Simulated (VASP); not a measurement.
# C (P6_3/mmc) in VASP: single point with PBE

Aim: the single point of C with PBE.

All numbers are computed with VASP 6.6.1; they aren't measurements. Logs are shortened: lines on timing, memory, paths and dates and some standing lists are left out, and cuts for length are marked.

**1. The cell of the first run**

Symmetry: P6_3/mmc, No. 194, hexagonal system. Conventional cell: a = 2.466 Å, b = 2.466 Å, c = 31.948 Å, α = 90.00°, β = 90.00°, γ = 120.00°. C (site symmetry 3m) has 3 C at 1.42 Å within 1.9 Å. Within 1.9 Å of C (site symmetry 3m) lie 3 C at 1.42 Å. C (site symmetry -6m2) has 3 C at 1.42 Å within 1.9 Å. C (site symmetry -6m2) has 3 C at 1.42 Å within 1.9 Å.

**2. Single point, PBE**

Input file INCAR:

```
SYSTEM = C
PREC = Accurate ; ENCUT = 600
EDIFF = 1E-6 ; ISMEAR = 0
SIGMA = 0.1 ; LREAL = .FALSE.
LASPH = .TRUE. ; NELM = 120
ALGO = Normal ; ISIF = 2
LWAVE = .FALSE. ; LCHARG = .FALSE.
GGA = PE ; NBANDS = 36
GGA_COMPAT = .FALSE.
```

Input file KPOINTS:

```
regular mesh
0
G
  18 18 2
  0 0 0
```

Input file POSCAR:

```
C
1.0
    2.4664481265      0.0000000000      0.0000000000
   -1.2332240633      2.1360067347      0.0000000000
    0.0000000000      0.0000000000     31.9477555717
C
12
Direct
    0.6666666667      0.3333333333      0.9805841193
    0.6666666667      0.3333333333      0.4805856559
    0.6666666667      0.3333333333      0.7507476741
    0.6666666667      0.3333333333      0.2507492107
    0.0000000000      0.0000000000      0.6156666650
    0.3333333333      0.6666666667      0.2507476741
    0.0000000000      0.0000000000      0.1156666650
    0.6666666667      0.3333333333      0.6156666650
    0.3333333333      0.6666666667      0.7507492107
    0.3333333333      0.6666666667      0.1156666650
    0.3333333333      0.6666666667      0.4805841193
    0.3333333333      0.6666666667      0.9805856559
```

Potentials or basis: VASP PAW PBE potentials, release 64 (C).

The run is started by

```bash
$ cat potpaw_PBE.64/C/POTCAR > POTCAR
$ mpirun -np 1 vasp_std > vasp.out
```

OUTCAR:

```text
SYSTEM = C
   PREC = Accurate
   ENCUT = 600
   EDIFF = 1E-6
   ISMEAR = 0
   LREAL = .FALSE.
   LASPH = .TRUE.
   NELM = 120
   ISIF = 2
   GGA = PE

 ion  position               nearest neighbor table
   1  0.667  0.333  0.981-  12 1.42  12 1.42  12 1.42
   2  0.667  0.333  0.481-  11 1.42  11 1.42  11 1.42
   3  0.667  0.333  0.751-   9 1.42   9 1.42   9 1.42
   4  0.667  0.333  0.251-   6 1.42   6 1.42   6 1.42
   5  0.000  0.000  0.616-   8 1.42   8 1.42   8 1.42
   6  0.333  0.667  0.251-   4 1.42   4 1.42   4 1.42
   7  0.000  0.000  0.116-  10 1.42  10 1.42  10 1.42
   8  0.667  0.333  0.616-   5 1.42   5 1.42   5 1.42
   9  0.333  0.667  0.751-   3 1.42   3 1.42   3 1.42
  10  0.333  0.667  0.116-   7 1.42   7 1.42   7 1.42
  11  0.333  0.667  0.481-   2 1.42   2 1.42   2 1.42
  12  0.333  0.667  0.981-   1 1.42   1 1.42   1 1.42

  LATTYP: Found a hexagonal cell.
 ALAT       =     2.4664481265
 C/A-ratio  =    12.9529403957

  Lattice vectors:

 A1 = (   2.4664481265,   0.0000000000,   0.0000000000)
 A2 = (  -1.2332240633,   2.1360067347,   0.0000000000)
 A3 = (   0.0000000000,   0.0000000000,  31.9477555717)

Analysis of symmetry for initial positions (statically):
=====================================================================
 Subroutine PRICEL returns:
 Original cell was already a primitive cell.

 Routine SETGRP: Setting up the symmetry group for a
 hexagonal supercell.

 Subroutine GETGRP returns: Found 24 space group operations
 (whereof  6 operations were pure point group operations)
 out of a pool of 24 trial point group operations.

The static configuration has the point symmetry C_3v.
 The point group associated with its full space group is D_6h.

Analysis of symmetry for dynamics (positions and initial velocities):
=====================================================================
 Subroutine PRICEL returns:
 Original cell was already a primitive cell.

 Routine SETGRP: Setting up the symmetry group for a
 hexagonal supercell.

 Subroutine GETGRP returns: Found 24 space group operations
 (whereof  6 operations were pure point group operations)
 out of a pool of 24 trial point group operations.

The dynamic configuration has the point symmetry C_3v.
 The point group associated with its full space group is D_6h.

 Subroutine INISYM returns: Found 24 space group operations
 (whereof  6 operations are pure point group operations),
 and found     1 'primitive' translations

----------------------------------------------------------------------------------------

                                     Primitive cell

  volume of cell :     168.3120

  direct lattice vectors                    reciprocal lattice vectors
     2.466448127  0.000000000  0.000000000     0.405441326  0.234081659  0.000000000
    -1.233224063  2.136006735  0.000000000     0.000000000  0.468163318  0.000000000
     0.000000000  0.000000000 31.947755572     0.000000000  0.000000000  0.031301103

  length of vectors
     2.466448127  2.466448127 31.947755572     0.468163318  0.468163318  0.031301103

  position of ions in fractional coordinates (direct lattice)
     0.666666667  0.333333333  0.980584119
     0.666666667  0.333333333  0.480585656
     0.666666667  0.333333333  0.750747674
     0.666666667  0.333333333  0.250749211
     0.000000000  0.000000000  0.615666665
     0.333333333  0.666666667  0.250747674
     0.000000000  0.000000000  0.115666665
     0.666666667  0.333333333  0.615666665
     0.333333333  0.666666667  0.750749211
     0.333333333  0.666666667  0.115666665
     0.333333333  0.666666667  0.480584119
     0.333333333  0.666666667  0.980585656

  ion indices of the primitive-cell ions
   primitive index   ion index
                 1           1
                 2           2
                 3           3
                 4           4
                 5           5
                 6           6
                 7           7
                 8           8
                 9           9
                10          10
                11          11
                12          12

----------------------------------------------------------------------------------------

 KPOINTS: regular mesh

Automatic generation of k-mesh.
 Grid dimensions read from file:
 generate k-points for:   18   18    2

 Generating k-lattice:

  Cartesian coordinates                     Fractional coordinates (reciprocal lattice)
     0.022524518  0.013004537  0.000000000     0.055555556  0.000000000  0.000000000
     0.000000000  0.026009073  0.000000000     0.000000000  0.055555556  0.000000000
     0.000000000  0.000000000  0.015650552     0.000000000  0.000000000  0.500000000

  Length of vectors
     0.026009073  0.026009073  0.015650552

  Shift w.r.t. Gamma in fractional coordinates (k-lattice)
     0.000000000  0.000000000  0.000000000

 Subroutine IBZKPT returns following result:
 ===========================================

 Found     74 irreducible k-points:

 Following reciprocal coordinates:
            Coordinates               Weight
  0.000000  0.000000  0.000000      1.000000
  0.055556  0.000000  0.000000      6.000000
  0.111111  0.000000  0.000000      6.000000
  0.166667  0.000000  0.000000      6.000000
  0.222222  0.000000  0.000000      6.000000
  0.277778  0.000000  0.000000      6.000000
[... 16 lines left out ...]
  0.333333  0.111111  0.000000     12.000000
  0.388889  0.111111  0.000000     12.000000
 [... further k-points ...]
   k-points           NKPTS =     74   k-points in BZ     NKDIM =     74   number of bands    NBANDS=     36
   number of dos      NEDOS =    301   number of ions     NIONS =     12
   total plane-waves  NPLWV = 102400
   dimension x,y,z NGX =    20 NGY =   20 NGZ =  256
   dimension x,y,z NGXF=    40 NGYF=   40 NGZF=  512
   ions per type =              12
   NGX,Y,Z   is equivalent  to a cutoff of  13.48, 13.48, 13.32 a.u.
   NGXF,Y,Z  is equivalent  to a cutoff of  26.96, 26.96, 26.64 a.u.
 SYSTEM =  C
   PREC   = accura    normal or accurate (medium, high low for compatibility)
   ISTART =      0    job   : 0-new  1-cont  2-samecut
   ICHARG =      2    charge: 1-file 2-atom 10-const
   ISPIN  =      1    spin polarized calculation?
   LNONCOLLINEAR =      F non collinear calculations
   LSORBIT =      F    spin-orbit coupling
   LASPH  =      T    aspherical Exc in radial PAW
   ENCUT  =  600.0 eV  44.10 Ry    6.64 a.u.   4.93  4.93 63.81*2*pi/ulx,y,z
   NELM   =    120;   NELMIN=  2; NELMDL= -5     # of ELM steps
   EDIFF  = 0.1E-05   stopping-criterion for ELM
   LREAL  =      F    real-space projection
   EDIFFG = 0.1E-04   stopping-criterion for IOM
   NSW    =      0    number of steps for IOM
   IBRION =     -1    ionic relax: 0-MD 1-quasi-New 2-CG
   NFREE  =      0    steps in history (QN), initial steepest desc. (CG)
   ISIF   =      2    stress and relaxation
   ISYM   =      2    0-nonsym 1-usesym 2-fastsym
   POTIM  = 0.5000    time-step for ionic-motion
   TEBEG  =    0.0;   TEEND  =   0.0 temperature during run
   PSTRESS=    0.0 pullay stress
   NELECT =      48.0000    total number of electrons
   NUPDOWN=      -1.0000    fix difference up-down
   EMIN   =  10.00;   EMAX   =-10.00  energy-range for DOS
   EFERMI =   0.00;   METHOD = LEGACY
   ISMEAR =     0;   SIGMA  =   0.10  broadening in eV -4-tet -1-fermi 0-gaus
   EFERMI_NEDOS =   21; number of points for ismear=-14 and -15
   IALGO  =     38    algorithm
   IMIX   =      4    mixing-type and parameters
     AMIX     =   0.40;   BMIX     =  1.00
     AMIX_MAG =   1.60;   BMIX_MAG =  1.00
  volume/ion in A,a.u.               =      14.03        94.65
  Fermi-wavevector in a.u.,A,eV,Ry     =   1.077582  2.036334 15.798848  1.161183
  Thomas-Fermi vector in A             =   2.213497
   LORBIT       =      0    0 simple, 1 ext, 2 COOP (PROOUT), +10 PAW based schemes
   GGA     = PE    functional components
   LHFCALC =     F    Hartree Fock is set to
   AEXX    =    0.0000 exact exchange contribution
   IVDW    =     0    specifies the selected vdW correction
   LEPSILON=     F    determine dielectric tensor
   LRPA    =     F    only Hartree local field effects (RPA)
 non-spin polarized calculation
 Gauss-broadening in eV      SIGMA  =   0.10
  energy-cutoff  :      600.00
  volume of cell :      168.31
 maximum number of plane-waves:      5718
 NGX is ok and might be reduce to    20

 number of electron      47.9999999 magnetization

 Free energy of the ion-electron system (eV)
  ---------------------------------------------------
  ext. energy  EPLUGINS =         0.00000000
  ---------------------------------------------------
  free energy    TOTEN  =      -110.73815021 eV

  energy without entropy =     -110.73468558  energy(sigma->0) =     -110.73641790

 E-fermi :   1.3903     XC(G=0):  -7.2988

 val. band max:        1.3903071754   @ k =   0.3333   0.3333   0.5000
 cond. band min:       1.3906715519   @ k =   0.3333   0.3333   0.5000
 fundamental gap:      0.0003643765
 Fermi energy:         1.3903172533

 k-point     1 :       0.0000    0.0000    0.0000
  band No.  band energies     occupation
      1     -18.1375      2.00000
      2     -18.1375      2.00000
      3     -18.1266      2.00000
      4     -18.1266      2.00000
      5     -18.1151      2.00000
      6     -18.1151      2.00000
[... 28 lines left out ...]
     35       9.6932      0.00000
     36       9.6941      0.00000

 k-point     2 :       0.0556    0.0000    0.0000
  band No.  band energies     occupation
      1     -18.0645      2.00000
      2     -18.0644      2.00000
      3     -18.0537      2.00000
      4     -18.0537      2.00000
      5     -18.0422      2.00000
      6     -18.0422      2.00000
[... 850 lines left out ...]
 k-point    24 :       0.3889    0.1111    0.0000
  band No.  band energies     occupation
      1     -13.4524      2.00000
      2     -13.4524      2.00000
      3     -13.4458      2.00000
      4     -13.4458      2.00000
      5     -13.4385      2.00000
      6     -13.4385      2.00000
[... 28 lines left out ...]
     35      10.0409      0.00000
     36      10.0420      0.00000

 [... further k-points ...]

------------------------ aborting loop because EDIFF is reached ----------------------------------------

  FORCE on cell =-STRESS in cart. coord.  units (eV):
  Direction    XX          YY          ZZ          XY          YZ          ZX
  --------------------------------------------------------------------------------------
  -------------------------------------------------------------------------------------
  Total        0.1410405      0.1410405     -0.2179484     -0.0000000     -0.0000000      0.0000000
  in kB        1.3425781      1.3425781     -2.0746715     -0.0000000     -0.0000000      0.0000000
  external PRESSURE =       0.2034949 kB  Pullay stress =       0.0000000 kB

 VOLUME and BASIS-vectors are now :
 -----------------------------------------------------------------------------
  energy-cutoff  :      600.00
  volume of cell :      168.31
      direct lattice vectors                 reciprocal lattice vectors
     2.466448127  0.000000000  0.000000000     0.405441326  0.234081659  0.000000000
    -1.233224063  2.136006735  0.000000000     0.000000000  0.468163318  0.000000000
     0.000000000  0.000000000 31.947755572     0.000000000  0.000000000  0.031301103

 POSITION                                       TOTAL-FORCE (eV/Angst)
 -----------------------------------------------------------------------------------
      1.23322      0.71200     31.32746        -0.000000      0.000000     -0.000013
      1.23322      0.71200     15.35363         0.000000     -0.000000     -0.000256
      1.23322      0.71200     23.98470         0.000000     -0.000000      0.000256
      1.23322      0.71200      8.01087        -0.000000     -0.000000      0.000013
      0.00000      0.00000     19.66917         0.000000     -0.000000      0.000000
     -0.00000      1.42400      8.01083         0.000000     -0.000000      0.000256
      0.00000      0.00000      3.69529        -0.000000     -0.000000     -0.000000
      1.23322      0.71200     19.66917         0.000000      0.000000      0.000000
     -0.00000      1.42400     23.98475         0.000000     -0.000000      0.000013
     -0.00000      1.42400      3.69529        -0.000000      0.000000      0.000000
     -0.00000      1.42400     15.35358         0.000000     -0.000000     -0.000013
     -0.00000      1.42400     31.32751        -0.000000      0.000000     -0.000256
 -----------------------------------------------------------------------------------
    total drift:                                0.000000      0.000000      0.000020

  FREE ENERGIE OF THE ION-ELECTRON SYSTEM (eV)
  ---------------------------------------------------
  free  energy   TOTEN  =      -110.7381502118 eV

  energy  without entropy=     -110.7346855824  energy(sigma->0) =     -110.73641790
```

Run time: 19 min. Hardware: 1 thread of Oxide Virtual Turin-like, shared host; peak memory 0.5 GiB.

What came out:

```yaml
Free_energy: -110.7382 eV
Pressure: 0.0 GPa
Band_gap_on_the_k_mesh: zero (filled and empty bands touch)
```

Stress tensor (GPa, compression positive):
```
 0.13  0.00  0.00
 0.00  0.13  0.00
 0.00  0.00 -0.21
```

Caveat: this functional lacks dispersion, which binds layers or chains, so the pressure and a relaxed spacing across them are unreliable.
